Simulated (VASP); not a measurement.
# Lu (Pm-3m) in VASP: further runs, part 2 of 2

VASP 6.6.1. Earlier steps stand in the parts before.

## 3. Electric field gradients, PBE

This run uses another cell than the first one, of 32.86 Å³/atom.

INCAR

```
PREC = Accurate
ENCUT = 520
EDIFF = 1E-8
ISMEAR = -1
SIGMA = 0.03
LREAL = False
LASPH = True
NELM = 60
ALGO = Normal
ISIF = 2
LWAVE = False
LCHARG = False
GGA = PE
LEFG = True
NBANDS = 18
```

KPOINTS

```
Automatic mesh
0
Gamma
  13 13 13
```

POSCAR

```
Lu
1.0
    3.2028314127      0.0000000000      0.0000000000
    0.0000000000      3.2028314127      0.0000000000
    0.0000000000      0.0000000000      3.2028314127
Lu
1
Direct
    0.0000000000      0.0000000000      0.0000000000
```

Potentials or basis: VASP PAW PBE potentials, release 64 (Lu).

The run is started by

```
$ cat potpaw_PBE.64/Lu/POTCAR > POTCAR
$ mpirun -np 1 vasp_std > vasp.out
```

OUTCAR:

```text
PREC = Accurate
   ENCUT = 520
   EDIFF = 1E-8
   ISMEAR = -1
   LREAL = False
   LASPH = True
   NELM = 60
   ISIF = 2
   GGA = PE

 ion  position               nearest neighbor table
   1  0.000  0.000  0.000-

  LATTYP: Found a simple cubic cell.
 ALAT       =     3.2028314127

  Lattice vectors:

 A1 = (   3.2028314127,   0.0000000000,   0.0000000000)
 A2 = (   0.0000000000,   3.2028314127,   0.0000000000)
 A3 = (   0.0000000000,   0.0000000000,   3.2028314127)

Analysis of symmetry for initial positions (statically):
=====================================================================
 Subroutine PRICEL returns:
 Original cell was already a primitive cell.

 Routine SETGRP: Setting up the symmetry group for a
 simple cubic supercell.

 Subroutine GETGRP returns: Found 48 space group operations
 (whereof 48 operations were pure point group operations)
 out of a pool of 48 trial point group operations.

The static configuration has the point symmetry O_h .

Analysis of symmetry for dynamics (positions and initial velocities):
=====================================================================
 Subroutine PRICEL returns:
 Original cell was already a primitive cell.

 Routine SETGRP: Setting up the symmetry group for a
 simple cubic supercell.

 Subroutine GETGRP returns: Found 48 space group operations
 (whereof 48 operations were pure point group operations)
 out of a pool of 48 trial point group operations.

The dynamic configuration has the point symmetry O_h .
[... 144 lines left out ...]

 E-fermi :   1.7389     XC(G=0): -10.0553

 val. band max:        1.7268837096   @ k =   0.1538   0.0769   0.0000
 cond. band min:       1.7513388411   @ k =   0.3846   0.0000   0.0000
 fundamental gap:      0.0244551316
 Fermi energy:         1.7388513731

 k-point     1 :       0.0000    0.0000    0.0000
  band No.  band energies     occupation
      1     -54.9914      2.00000
      2     -25.3995      2.00000
      3     -25.3995      2.00000
      4     -25.3995      2.00000
      5      -3.9107      2.00000
      6      -3.7034      2.00000
[... 481 lines left out ...]
      5      -3.7418      2.00000
      6      -3.7284      2.00000
[... 10 lines left out ...]
     17       6.1461      0.00000
     18       9.9146      0.00000

 [... further k-points ...]

------------------------ aborting loop because EDIFF is reached ----------------------------------------

  FORCE on cell =-STRESS in cart. coord.  units (eV):
  Direction    XX          YY          ZZ          XY          YZ          ZX
  --------------------------------------------------------------------------------------
  -------------------------------------------------------------------------------------
  Total        0.0192509      0.0192509      0.0192509      0.0000000     -0.0000000      0.0000000
  in kB        0.9387680      0.9387680      0.9387680      0.0000000     -0.0000000      0.0000000
  external PRESSURE =       0.9387680 kB  Pullay stress =       0.0000000 kB

 VOLUME and BASIS-vectors are now :
 -----------------------------------------------------------------------------
  energy-cutoff  :      520.00
  volume of cell :       32.86
      direct lattice vectors                 reciprocal lattice vectors
     3.202831413  0.000000000  0.000000000     0.312223739  0.000000000  0.000000000
     0.000000000  3.202831413  0.000000000     0.000000000  0.312223739  0.000000000
     0.000000000  0.000000000  3.202831413     0.000000000  0.000000000  0.312223739

 POSITION                                       TOTAL-FORCE (eV/Angst)
 -----------------------------------------------------------------------------------
      0.00000      0.00000      0.00000         0.000000      0.000000      0.000000
 -----------------------------------------------------------------------------------
    total drift:                                0.000000     -0.000000      0.000000

  FREE ENERGIE OF THE ION-ELECTRON SYSTEM (eV)
  ---------------------------------------------------
  free  energy   TOTEN  =        -3.6682046300 eV

  energy  without entropy=       -3.6615825268  energy(sigma->0) =       -3.66489358

 Electric field gradients (V/A^2)
---------------------------------------------------------------------
 ion       V_xx      V_yy      V_zz      V_xy      V_xz      V_yz
---------------------------------------------------------------------
   1      -0.000    -0.000     0.000     0.000    -0.000    -0.000
---------------------------------------------------------------------

 Electric field gradients after diagonalization (V/A^2)
 (convention: |V_zz| > |V_xx| > |V_yy|)
----------------------------------------------------------------------
 ion       V_xx      V_yy      V_zz     asymmetry (V_yy - V_xx)/ V_zz
----------------------------------------------------------------------
   1      -0.000    -0.000     0.000       0.129
----------------------------------------------------------------------

           NMR quadrupolar parameters

 Cq : quadrupolar parameter    Cq=e*Q*V_zz/h
 eta: asymmetry parameters     (V_yy - V_xx)/ V_zz
 Q  : nuclear electric quadrupole moment in mb (millibarn)
----------------------------------------------------------------------
 ion       Cq(MHz)       eta       Q (mb)
----------------------------------------------------------------------
   1       0.000       0.129       1.000
----------------------------------------------------------------------
```

OSZICAR:

```text
N       E                     dE             d eps       ncg     rms          rms(c)
DAV:   1     0.872935767585E+02    0.87294E+02   -0.10265E+04  3786   0.461E+03
DAV:   2     0.243674837751E+01   -0.84857E+02   -0.83001E+02  3204   0.362E+02
DAV:   3    -0.352279244810E+01   -0.59595E+01   -0.58921E+01  3380   0.734E+01
DAV:   4    -0.376068637797E+01   -0.23789E+00   -0.23674E+00  4340   0.117E+01
DAV:   5    -0.376570519342E+01   -0.50188E-02   -0.50155E-02  3536   0.148E+00    0.294E+00
DAV:   6    -0.368894598388E+01    0.76759E-01   -0.18814E-01  4628   0.607E+00    0.131E+00
DAV:   7    -0.366914748776E+01    0.19798E-01   -0.37985E-02  4540   0.129E+00    0.226E-01
DAV:   8    -0.366796851666E+01    0.11790E-02   -0.44179E-03  4506   0.704E-01    0.857E-02
DAV:   9    -0.366820433998E+01   -0.23582E-03   -0.44935E-04  4936   0.201E-01    0.745E-03
DAV:  10    -0.366820488995E+01   -0.54996E-06   -0.17259E-05  3976   0.337E-02    0.359E-03
DAV:  11    -0.366820494060E+01   -0.50653E-07   -0.12457E-06  4212   0.774E-03    0.311E-03
DAV:  12    -0.366820475763E+01    0.18297E-06   -0.30328E-07  4764   0.598E-03    0.100E-03
DAV:  13    -0.366820466693E+01    0.90701E-07   -0.20878E-08  2980   0.152E-03    0.301E-04
DAV:  14    -0.366820463067E+01    0.36253E-07   -0.29255E-09  1794   0.651E-04    0.124E-05
DAV:  15    -0.366820462998E+01    0.69849E-09   -0.93248E-10  1740   0.274E-04
   1 F= -.36682046E+01 E0= -.36648936E+01  d E =-.662210E-02
```

stdout:

```text
POSCAR found type information on POSCAR Lu
 POSCAR found :  1 types and       1 ions
 scaLAPACK will be used
 LDA part: xc-table for (Slater+PW92), standard interpolation
 POSCAR, INCAR and KPOINTS ok, starting setup
 FFT: planning ... GRIDC
 FFT: planning ... GRID_SOFT
 FFT: planning ... GRID
 WAVECAR not read
 entering main loop
ion   1
```

It took 43 s on 1 thread of Intel Xeon 8481C, shared host; peak memory 0.18 GiB.

What came out:

* Free energy: -3.6682 eV
* Pressure: 0.1 GPa
* Band gap on the k mesh: zero (an odd number of electrons rules out a gap without spin polarisation)
* Largest electric field gradient by atom: under 0.05 V/Å² on every atom

Caveat: spin-orbit coupling is left out, which moves the levels of the heavy elements.

## 4. Electric field gradients, PBE (31.87 Å³/atom)

This run uses another cell than the first one, of 31.87 Å³/atom.

Changes to INCAR since step 3:

```diff
@@ -7,3 +7,3 @@
 LASPH = True
-NELM = 60
+NELM = 100
 ALGO = Normal
```

KPOINTS is that of step 3.

POSCAR

```
Lu
1.0
    3.1704773682      0.0000000000      0.0000000000
    0.0000000000      3.1704773682      0.0000000000
    0.0000000000      0.0000000000      3.1704773682
Lu
1
Direct
    0.0000000000      0.0000000000      0.0000000000
```

Potentials or basis: VASP PAW PBE potentials, release 64 (Lu).

The run is started by

```
$ cat potpaw_PBE.64/Lu/POTCAR > POTCAR
$ mpirun -np 1 vasp_std > vasp.out
```

OUTCAR:

```text
PREC = Accurate
   ENCUT = 520
   EDIFF = 1E-8
   ISMEAR = -1
   LREAL = False
   LASPH = True
   NELM = 100
   ISIF = 2
   GGA = PE

 ion  position               nearest neighbor table
   1  0.000  0.000  0.000-

  LATTYP: Found a simple cubic cell.
 ALAT       =     3.1704773682

  Lattice vectors:

 A1 = (   3.1704773682,   0.0000000000,   0.0000000000)
 A2 = (   0.0000000000,   3.1704773682,   0.0000000000)
 A3 = (   0.0000000000,   0.0000000000,   3.1704773682)

Analysis of symmetry for initial positions (statically):
=====================================================================
 Subroutine PRICEL returns:
 Original cell was already a primitive cell.

 Routine SETGRP: Setting up the symmetry group for a
 simple cubic supercell.

[... 684 lines left out ...]
  in kB       10.6110530     10.6110530     10.6110530      0.0000000      0.0000000     -0.0000000
  external PRESSURE =      10.6110530 kB  Pullay stress =       0.0000000 kB

 VOLUME and BASIS-vectors are now :
 -----------------------------------------------------------------------------
  energy-cutoff  :      520.00
  volume of cell :       31.87
      direct lattice vectors                 reciprocal lattice vectors
     3.170477368  0.000000000  0.000000000     0.315409916  0.000000000  0.000000000
     0.000000000  3.170477368  0.000000000     0.000000000  0.315409916  0.000000000
     0.000000000  0.000000000  3.170477368     0.000000000  0.000000000  0.315409916

 POSITION                                       TOTAL-FORCE (eV/Angst)
 -----------------------------------------------------------------------------------
      0.00000      0.00000      0.00000         0.000000      0.000000      0.000000
 -----------------------------------------------------------------------------------
    total drift:                                0.000000      0.000000      0.000000

  FREE ENERGIE OF THE ION-ELECTRON SYSTEM (eV)
  ---------------------------------------------------
  free  energy   TOTEN  =        -3.6643847170 eV

  energy  without entropy=       -3.6579347941  energy(sigma->0) =       -3.66115976

 Electric field gradients (V/A^2)
---------------------------------------------------------------------
 ion       V_xx      V_yy      V_zz      V_xy      V_xz      V_yz
---------------------------------------------------------------------
   1      -0.000    -0.000    -0.000     0.000    -0.000    -0.000
---------------------------------------------------------------------

 Electric field gradients after diagonalization (V/A^2)
 (convention: |V_zz| > |V_xx| > |V_yy|)
----------------------------------------------------------------------
 ion       V_xx      V_yy      V_zz     asymmetry (V_yy - V_xx)/ V_zz
----------------------------------------------------------------------
   1      -0.000    -0.000    -0.000      -0.527
----------------------------------------------------------------------

           NMR quadrupolar parameters

 Cq : quadrupolar parameter    Cq=e*Q*V_zz/h
 eta: asymmetry parameters     (V_yy - V_xx)/ V_zz
 Q  : nuclear electric quadrupole moment in mb (millibarn)
----------------------------------------------------------------------
 ion       Cq(MHz)       eta       Q (mb)
----------------------------------------------------------------------
   1      -0.000      -0.527       1.000
----------------------------------------------------------------------
```

It took 21 s on 1 thread of Intel Xeon 8481C, shared host; peak memory 0.18 GiB.

What came out:

```yaml
Free_energy: -3.6644 eV
Pressure: 1.1 GPa
Band_gap_on_the_k_mesh: zero (an odd number of electrons rules out a gap without spin polarisation)
Largest_electric_field_gradient_by_atom: under 0.05 V/Å² on every atom
```

Levels at points of the mesh, in eV from the Fermi level:
```tsv
k point	band 10	band 11	band 12	band 13	band 14	band 15
(0.00, 0.00, 0.00)	-5.36	-5.36	-5.33	-0.44	-0.44	6.18
```

Caveat: spin-orbit coupling is left out, which moves the levels of the heavy elements.

## 5. Summary

```csv
cell,smearing,gap on the mesh (eV),pressure (GPa)
"a = 3.138 Å, 1 atom",tetrahedron,none,2.4
"a = 3.203 Å, 1 atom",fermi-dirac 0.03 eV,none,0.1
"a = 3.170 Å, 1 atom",fermi-dirac 0.03 eV,none,1.1
```

Alike in all rows: task electric field gradients; level PBE; potentials or basis VASP PAW PBE potentials, release 64 (Lu); no spin polarisation; k mesh 13 × 13 × 13; cutoff (eV) 520.

Caveats: spin-orbit coupling is left out, which moves the levels of the heavy elements; tetrahedron occupations give inexact forces and stress in metals (at least some runs).

Absolute energies hang on the potentials; compare differences alone.

The gap in the log of VASP goes by the Fermi energy; the results here count the filled bands.